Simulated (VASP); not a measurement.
# Be64C33 (a cell with a defect) in VASP: relaxation of the atoms with PBEsol

Aim: the relaxation of the atoms of Be64C33 (a cell with a defect) with PBEsol.

Everything below comes from runs of VASP 6.6.1. Logs are shortened: lines on timing, memory, paths and dates and some standing lists are left out, and cuts for length are marked.

### 1 The cell of the first run

The cell holds a defect, 97 atoms: a = 8.621 Å, b = 8.621 Å, c = 8.621 Å, α = 90.00°, β = 90.00°, γ = 90.00°.

### 2 Relaxation of the atoms, PBEsol

Contents of INCAR:

```
ALGO = Normal
EDIFF = 1E-6
EDIFFG = -0.03
ENCUT = 520
GGA = PS
IBRION = 2
ISIF = 2
ISMEAR = -1
ISYM = 0
LASPH = True
LCHARG = False
LREAL = Auto
LUSENCCL = False
LWAVE = False
NELM = 100
NSW = 100
PREC = Accurate
SIGMA = 0.05
```

Contents of KPOINTS:

```
Automatic mesh
0
Gamma
  1 1 1
  0.25 0.25 0.25
```

Contents of POSCAR:

```
Be64C33
1.0
    8.6212760000      0.0000000000      0.0000000000
    0.0000000000      8.6212760000      0.0000000000
    0.0000000000      0.0000000000      8.6212760000
Be C
64 33
Direct
    0.3750830000      0.1222070000      0.1280970000
    0.3758830000      0.1234830000      0.6255320000
    0.3777360000      0.6192930000      0.1244390000
    0.3743990000      0.6246070000      0.6272650000
    0.8781800000      0.1244030000      0.1194400000
    0.8731100000      0.1258770000      0.6214910000
    0.8815560000      0.6303670000      0.1240550000
    0.8731100000      0.6277300000      0.6245660000
    0.1247410000      0.3712760000      0.1240160000
    0.1250790000      0.3764570000      0.6281220000
    0.1259340000      0.8733910000      0.1167670000
    0.1265530000      0.8706340000      0.6265830000
    0.6266800000      0.3728340000      0.1277560000
    0.6220410000      0.3762180000      0.6239340000
    0.6255750000      0.8781520000      0.1255810000
    0.6246700000      0.8754610000      0.6247500000
    0.1206980000      0.1264640000      0.3776420000
    0.1258240000      0.1260880000      0.8753640000
    0.1246420000      0.6266590000      0.3736740000
    0.1267340000      0.6233960000      0.8739870000
    0.6226620000      0.1221870000      0.3720150000
    0.6256100000      0.1241010000      0.8727090000
    0.6244860000      0.6223440000      0.3704210000
    0.6240840000      0.6290350000      0.8714250000
    0.1272490000      0.1250780000      0.1275070000
    0.1250620000      0.1258750000      0.6242870000
    0.1268380000      0.6249810000      0.1284380000
    0.1215260000      0.6249260000      0.6278910000
    0.6288320000      0.1238920000      0.1251770000
    0.6262460000      0.1252410000      0.6259860000
    0.6220380000      0.6237060000      0.1244040000
    0.6205330000      0.6252390000      0.6233290000
    0.3770910000      0.3747840000      0.3729600000
    0.3707420000      0.3749830000      0.8715930000
    0.3742710000      0.8782550000      0.3730090000
    0.3730260000      0.8732050000      0.8732550000
    0.8736020000      0.3742390000      0.3782990000
    0.8765790000      0.3766450000      0.8746440000
    0.8752640000      0.8750010000      0.3736370000
    0.8766460000      0.8747560000      0.8745550000
    0.3757940000      0.3810780000      0.1217820000
    0.3727690000      0.3739940000      0.6300360000
    0.3754770000      0.8740150000      0.1261690000
    0.3753960000      0.8755870000      0.6249440000
    0.8748950000      0.3740010000      0.1247560000
    0.8710390000      0.3744190000      0.6228800000
    0.8740760000      0.8707400000      0.1247730000
    0.8724300000      0.8746800000      0.6238220000
    0.3796980000      0.1270730000      0.3718390000
    0.3720380000      0.1253440000      0.8728910000
    0.3729140000      0.6253470000      0.3753330000
    0.3741340000      0.6186380000      0.8761390000
    0.8756880000      0.1271470000      0.3771920000
    0.8733810000      0.1220700000      0.8763600000
    0.8781490000      0.6248190000      0.3712210000
    0.8731230000      0.6255320000      0.8722990000
    0.1242530000      0.3752920000      0.3749420000
    0.1232130000      0.3735760000      0.8756030000
    0.1287530000      0.8754350000      0.3766050000
    0.1215440000      0.8760670000      0.8745230000
    0.6273480000      0.3825030000      0.3745220000
    0.6237970000      0.3772530000      0.8748220000
    0.6255000000      0.8758390000      0.3802800000
    0.6237970000      0.8772230000      0.8750610000
    0.0009050000      0.0016500000      0.0009160000
    0.0012300000      0.9971310000      0.4983630000
    0.0007100000      0.4969110000      0.9978210000
    0.0045420000      0.4999130000      0.4991700000
    0.5004300000      0.0009290000      0.0018630000
    0.5009420000      0.0025680000      0.4986230000
    0.4943100000      0.5002500000      0.9988970000
    0.5021470000      0.4977800000      0.4993510000
    0.2465650000      0.2516800000      0.9979040000
    0.2521610000      0.2481460000      0.4984400000
    0.2488700000      0.7497130000      0.9994710000
    0.2491350000      0.7514890000      0.4996660000
    0.7483250000      0.2455420000      0.0015550000
    0.7505120000      0.2502590000      0.4962150000
    0.7467850000      0.7498950000      0.9982020000
    0.7471090000      0.7525110000      0.4995970000
    0.2495770000      0.9937850000      0.2534310000
    0.2509690000      0.0042590000      0.7519360000
    0.2538650000      0.4970460000      0.2488380000
    0.2519160000      0.5051720000      0.7523310000
    0.7498820000      0.0001980000      0.2565540000
    0.7505770000      0.9993680000      0.7518820000
    0.7466040000      0.5017930000      0.2510620000
    0.7468970000      0.4978730000      0.7481050000
    0.9984990000      0.2482220000      0.2515830000
    0.0015630000      0.2439230000      0.7514590000
    0.0041620000      0.7512610000      0.2498200000
    0.9992000000      0.7483770000      0.7524250000
    0.4987250000      0.2483880000      0.2499390000
    0.4970700000      0.2509180000      0.7538510000
    0.5017450000      0.7502440000      0.2498840000
    0.4997700000      0.7517560000      0.7533870000
    0.4977670000      0.5043170000      0.6868430000
```

Potentials or basis: VASP PAW PBE potentials, release 64 (Be, C).

Started as:

```bash
$ cat potpaw_PBE.64/Be/POTCAR potpaw_PBE.64/C/POTCAR > POTCAR
$ mpirun -np 1 vasp_std > vasp.out
```

OUTCAR:

```text
EDIFF = 1E-6
   EDIFFG = -0.03
   ENCUT = 520
   GGA = PS
   IBRION = 2
   ISIF = 2
   ISMEAR = -1
   ISYM = 0
   LASPH = True
   LREAL = Auto
   NELM = 100
   NSW = 100
   PREC = Accurate

 ion  position               nearest neighbor table
   1  0.375  0.122  0.128-  93 1.85  69 1.86  81 1.89  73 1.93  49 2.10  25 2.14  43 2.14  29 2.19
                            50 2.20  41 2.23
   2  0.376  0.123  0.626-  82 1.84  70 1.86  74 1.87  94 1.88  50 2.13  44 2.14  30 2.16  42 2.16
                            26 2.16  49 2.19
   3  0.378  0.619  0.124-  71 1.80  83 1.84  95 1.89  75 1.91  41 2.05  31 2.11  52 2.14  27 2.16
                            51 2.16  43 2.20
   4  0.374  0.625  0.627-  97 1.57  84 1.83  96 1.88  76 1.89  72 1.90  32 2.12  52 2.15  42 2.16
                            44 2.16  51 2.17  28 2.18
   5  0.878  0.124  0.119-  65 1.81  77 1.84  89 1.87  85 1.94  54 2.10  25 2.15  29 2.15  45 2.15
                            47 2.19  53 2.22
   6  0.873  0.126  0.621-  78 1.85  90 1.88  86 1.89  66 1.89  53 2.11  30 2.13  46 2.14  48 2.17
                            26 2.17  54 2.20
   7  0.882  0.630  0.124-  91 1.84  67 1.89  79 1.89  87 1.94  47 2.07  27 2.12  55 2.13  56 2.17
                            45 2.21  31 2.24
   8  0.873  0.628  0.625-  92 1.87  80 1.87  88 1.89  68 1.91  48 2.13  56 2.14  28 2.14  32 2.18
                            46 2.18  55 2.18
   9  0.125  0.371  0.124-  73 1.83  67 1.87  89 1.88  83 1.89  25 2.12  58 2.14  45 2.15  57 2.16
[... 171 lines left out ...]
  95  0.502  0.750  0.250-  23 1.85  31 1.85  43 1.86  15 1.87  35 1.88  51 1.89  63 1.89   3 1.89

  96  0.500  0.752  0.753-  24 1.82  36 1.83  64 1.85  44 1.88  16 1.88  32 1.88   4 1.88  52 1.90

  97  0.498  0.504  0.687-   4 1.57  32 1.58  72 1.62  14 1.63  42 1.63  52 2.18  24 2.21

IMPORTANT INFORMATION: All symmetrisations will be switched off!
NOSYMM: (Re-)initialisation of all symmetry stuff for point group C_1.

----------------------------------------------------------------------------------------

                                     Primitive cell

  volume of cell :     640.7884

  direct lattice vectors                    reciprocal lattice vectors
     8.621276000  0.000000000  0.000000000     0.115992111  0.000000000  0.000000000
     0.000000000  8.621276000  0.000000000     0.000000000  0.115992111  0.000000000
     0.000000000  0.000000000  8.621276000     0.000000000  0.000000000  0.115992111

  length of vectors
     8.621276000  8.621276000  8.621276000     0.115992111  0.115992111  0.115992111

  position of ions in fractional coordinates (direct lattice)
     0.375083000  0.122207000  0.128097000
     0.375883000  0.123483000  0.625532000
     0.377736000  0.619293000  0.124439000
     0.374399000  0.624607000  0.627265000
     0.878180000  0.124403000  0.119440000
     0.873110000  0.125877000  0.621491000
[... 89 lines left out ...]
     0.499770000  0.751756000  0.753387000
     0.497767000  0.504317000  0.686843000

  ion indices of the primitive-cell ions
   primitive index   ion index
[... 150 lines left out ...]
   LEPSILON=     F    determine dielectric tensor
   LRPA    =     F    only Hartree local field effects (RPA)
 conjugate gradient relaxation of ions
 non-spin polarized calculation
  energy-cutoff  :      520.00
  volume of cell :      640.79
 maximum number of plane-waves:     17254
   NGX = 33   NGY = 33   NGZ = 33

--------------------------------------- Ionic step        1  -------------------------------------------

 number of electron     260.0000009 magnetization

 Free energy of the ion-electron system (eV)
  ---------------------------------------------------
  ext. energy  EPLUGINS =         0.00000000
  ---------------------------------------------------
  free energy    TOTEN  =      -586.96309113 eV

  energy without entropy =     -586.87253831  energy(sigma->0) =     -586.91781472

------------------------ aborting loop because EDIFF is reached ----------------------------------------

  FORCE on cell =-STRESS in cart. coord.  units (eV):
  Direction    XX          YY          ZZ          XY          YZ          ZX
  --------------------------------------------------------------------------------------
  -------------------------------------------------------------------------------------
  Total       25.1261370     27.0152903     12.6898629     -0.3022541     -0.8070028     -1.0057060
  in kB       62.8234322     67.5469238     31.7287429     -0.7557327     -2.0177667     -2.5145888
  external PRESSURE =      54.0330329 kB  Pullay stress =       0.0000000 kB
[... 374 lines left out ...]
  FREE ENERGIE OF THE ION-ELECTRON SYSTEM (eV)
  ---------------------------------------------------
  free  energy   TOTEN  =      -589.2722212139 eV

  energy  without entropy=     -589.1736937793  energy(sigma->0) =     -589.22295750

[... ionic steps 4 to 29 ...]

--------------------------------------- Ionic step       30  -------------------------------------------

 number of electron     260.0000019 magnetization

------------------------ aborting loop because EDIFF is reached ----------------------------------------
[... 257 lines left out ...]
--------------------------------------- Ionic step       32  -------------------------------------------

 number of electron     260.0000019 magnetization

 Free energy of the ion-electron system (eV)
  ---------------------------------------------------
  ext. energy  EPLUGINS =         0.00000000
  ---------------------------------------------------
  free energy    TOTEN  =      -592.01847959 eV

  energy without entropy =     -592.01537704  energy(sigma->0) =     -592.01692831

 E-fermi :   8.6189     XC(G=0): -11.6090

 val. band max:        8.3131973130   @ k =   0.2500   0.2500   0.2500
 cond. band min:       8.9249834654   @ k =  -0.2500   0.2500   0.2500
 fundamental gap:      0.6117861524
 Fermi energy:         8.6189153719

 k-point     1 :       0.2500    0.2500    0.2500
  band No.  band energies     occupation
      1      -7.6329      2.00000
      2      -6.8898      2.00000
      3      -6.4215      2.00000
      4      -6.4014      2.00000
      5      -6.1049      2.00000
      6      -5.7847      2.00000
[... 569 lines left out ...]
    141      12.2386      0.00000
    142      12.2627      0.00000
 [bands above 142 left out]

------------------------ aborting loop because EDIFF is reached ----------------------------------------

  FORCE on cell =-STRESS in cart. coord.  units (eV):
  Direction    XX          YY          ZZ          XY          YZ          ZX
  --------------------------------------------------------------------------------------
  -------------------------------------------------------------------------------------
  Total        1.2385501     28.6918593     35.8527812      0.0002559     -0.0136861     -0.4285265
  in kB        3.0967740     71.7388861     89.6434963      0.0006398     -0.0342196     -1.0714541
  external PRESSURE =      54.8263855 kB  Pullay stress =       0.0000000 kB
[... 112 lines left out ...]
  FREE ENERGIE OF THE ION-ELECTRON SYSTEM (eV)
  ---------------------------------------------------
  free  energy   TOTEN  =      -592.0184795867 eV

  energy  without entropy=     -592.0153770364  energy(sigma->0) =     -592.01692831

 reached required accuracy - stopping structural energy minimisation
```

Wall time 44 min (1 × NVIDIA H100 80GB with 1 thread of AMD EPYC 7R13 (Zen 3), shared host); peak memory 1.6 GiB.

Results:

```yaml
Free_energy: -592.0185 eV
Energy_gained_by_relaxing: 52.1 meV/atom
Ionic_steps: 32
Pressure_after_relaxing: 5.5 GPa
Largest_force_after_relaxing: 0.018 eV/Å
Band_gap_on_the_k_mesh: 0.61 eV
```

Forces in eV/Å, atoms in the order of the input:
```
Be  -0.005 -0.004 -0.002
Be   0.003 -0.001  0.003
Be  -0.008  0.004 -0.005
Be  -0.001  0.004 -0.005
Be   0.000  0.000  0.006
Be  -0.003  0.001  0.007
Be   0.001 -0.002  0.003
Be   0.000 -0.008  0.004
Be  -0.001  0.001  0.001
Be  -0.001  0.008  0.000
Be   0.001  0.003  0.009
Be   0.001  0.000  0.005
Be   0.009 -0.004 -0.003
Be  -0.002  0.007 -0.005
Be   0.004  0.002 -0.006
Be  -0.005  0.000  0.001
Be   0.004 -0.003  0.006
Be  -0.002 -0.002 -0.008
Be   0.000 -0.003 -0.002
Be   0.002 -0.008 -0.004
Be   0.000  0.002 -0.003
Be   0.000 -0.001 -0.004
Be   0.001  0.002 -0.005
Be   0.001 -0.003  0.001
Be   0.001 -0.003  0.005
Be   0.001  0.001  0.006
Be  -0.004 -0.002  0.002
Be   0.001 -0.007  0.001
Be   0.001 -0.002 -0.002
Be  -0.004  0.000  0.002
Be   0.008  0.005  0.000
Be   0.003  0.003  0.000
Be  -0.003 -0.003 -0.004
Be   0.004 -0.002  0.003
Be   0.001 -0.006 -0.001
Be   0.004  0.000 -0.003
Be   0.001  0.002 -0.003
Be  -0.003  0.009 -0.002
Be   0.000  0.001  0.006
Be   0.002  0.002 -0.005
Be  -0.008 -0.006  0.000
Be   0.004  0.005 -0.006
Be  -0.002  0.005 -0.001
Be   0.003  0.003  0.002
Be   0.002  0.003  0.001
Be  -0.001  0.008  0.003
Be   0.002 -0.001  0.008
Be  -0.002 -0.001  0.007
Be   0.002  0.000 -0.003
Be   0.003  0.001 -0.004
Be   0.001  0.000 -0.003
Be   0.000  0.003  0.002
Be  -0.001 -0.002  0.006
Be   0.001  0.000 -0.003
Be   0.000  0.000  0.000
Be   0.000 -0.007 -0.001
Be  -0.001  0.000 -0.003
Be  -0.001  0.006 -0.004
Be   0.003  0.001  0.009
Be  -0.001  0.001 -0.004
Be   0.001 -0.006 -0.004
Be   0.002  0.000 -0.001
Be  -0.001  0.001 -0.006
Be  -0.001  0.000 -0.002
C   -0.001  0.001 -0.001
C    0.001  0.000  0.007
C    0.002 -0.001  0.004
C    0.000  0.000  0.002
C    0.000  0.000  0.003
C    0.000  0.001 -0.001
C   -0.001  0.001 -0.004
C   -0.001 -0.001 -0.009
C   -0.001 -0.001 -0.003
C   -0.001  0.000  0.001
C   -0.001  0.000 -0.005
C    0.000  0.001 -0.001
C    0.005 -0.005 -0.001
C   -0.001  0.000  0.001
C    0.001  0.003 -0.002
C    0.001  0.002  0.002
C   -0.004  0.001  0.002
C   -0.006  0.001  0.002
C   -0.003  0.003 -0.004
C    0.004 -0.002 -0.002
C    0.004 -0.002  0.004
C    0.002  0.001  0.001
C    0.002 -0.004 -0.001
C   -0.008  0.003 -0.004
C    0.001 -0.009  0.003
C    0.003  0.000  0.002
C   -0.003  0.004  0.004
C    0.001  0.002  0.002
C    0.002  0.000 -0.004
C   -0.003  0.003  0.000
C   -0.002 -0.002 -0.005
C   -0.002  0.000  0.001
C   -0.002 -0.010  0.014
```

Stress tensor (GPa, compression positive):
```
 0.31  0.00 -0.11
 0.00  7.17  0.00
-0.11  0.00  8.96
```

Step by step:
```csv
step,energy change (eV),largest force (eV/Å),pressure (GPa)
1,0.0000,3.2954,5.40
2,-2.2988,2.6704,4.50
3,-2.3091,2.5904,4.48
4,-2.8158,1.5981,4.66
5,-2.8184,1.6562,4.69
6,-3.1948,1.6381,4.82
7,-3.3015,2.0581,5.02
8,-3.5211,1.9663,5.10
9,-3.8516,1.3839,5.37
10,-4.2121,1.1339,5.37
11,-4.5730,1.5567,5.52
12,-4.8666,0.9139,5.45
13,-4.9151,1.5906,5.45
14,-4.9293,3.0441,5.73
15,-4.9813,0.7192,5.58
16,-5.0218,0.1927,5.52
17,-5.0230,0.3158,5.52
18,-5.0376,0.2965,5.52
19,-5.0398,0.5244,5.52
20,-5.0454,0.4105,5.46
21,-5.0458,0.2517,5.47
22,-5.0502,0.0869,5.47
23,-5.0511,0.1204,5.48
24,-5.0528,0.0891,5.47
25,-5.0532,0.1963,5.47
26,-5.0541,0.0888,5.48
27,-5.0541,0.0957,5.48
28,-5.0546,0.0490,5.48
29,-5.0550,0.0488,5.48
30,-5.0552,0.0349,5.48
31,-5.0552,0.0752,5.49
32,-5.0554,0.0175,5.48
```

Levels at points of the mesh, in eV from the valence-band top:
```
           k point  band 127  band 128  band 129  band 130  band 131  band 132  band 133  band 134
(0.25, 0.25, 0.25)     -1.55     -0.99     -0.93      0.00      0.61      1.50      1.74      1.93
```

Caveat: the PAW data sets were made with another functional, which shifts forces and pressure a little.
